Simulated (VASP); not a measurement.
Crystal: InSe.

```
In Se
1.0
     2.02632    1.16990    8.55107
    -2.02632    1.16990    8.55107
     0.00000   -2.33979    8.55107
In Se
2 2
Direct
  0.88860 0.88860 0.88860
  0.00000 0.00000 0.00000
  0.17190 0.17190 0.17190
  0.38350 0.38350 0.38350
```

Base run:

| Property | Result |
| --- | --- |
| Program | VASP 6.6.1 |
| Functional | BLYP |
| Dispersion | D4 |
| Potentials or basis | VASP PAW PBE potentials, release 64 (In_d, Se) |
| Cutoff | 520 eV |
| k mesh | 8 × 8 × 8 |
| Occupations | fermi-dirac, width 0.05 eV |
| Spin | no spin polarisation |

Its results: band gap on the k mesh 0.28 eV; pressure 0.2 GPa; largest force 0.317 eV/Å.

**Question.** The run is repeated on the same cell with these changes: functional from BLYP to SVWN5; dispersion from D4 to none. What comes out?

**Answer.** Band gap on the k mesh 0.12 eV; pressure -3.2 GPa; largest force 0.334 eV/Å.

Several settings changed at once.

Caveats: the PAW data sets were made with another functional, which shifts forces and pressure a little; spin-orbit coupling is left out, which moves the levels of the heavy elements; the cell stands under tension (at least some runs).

A k mesh can miss the band edges.

Wall times with 4 atoms in the input: SVWN5 single point, 8.9 min on one MPI rank of Intel Xeon 6975P-C (Granite Rapids); BLYP+D4 single point, 12 min on one MPI rank of AMD EPYC 9R45 (Zen 5). Launch command: `mpirun -np 1 vasp_std > vasp.out`. The times give a sense of scale, and aren't a controlled comparison. The hosts were shared with other jobs.
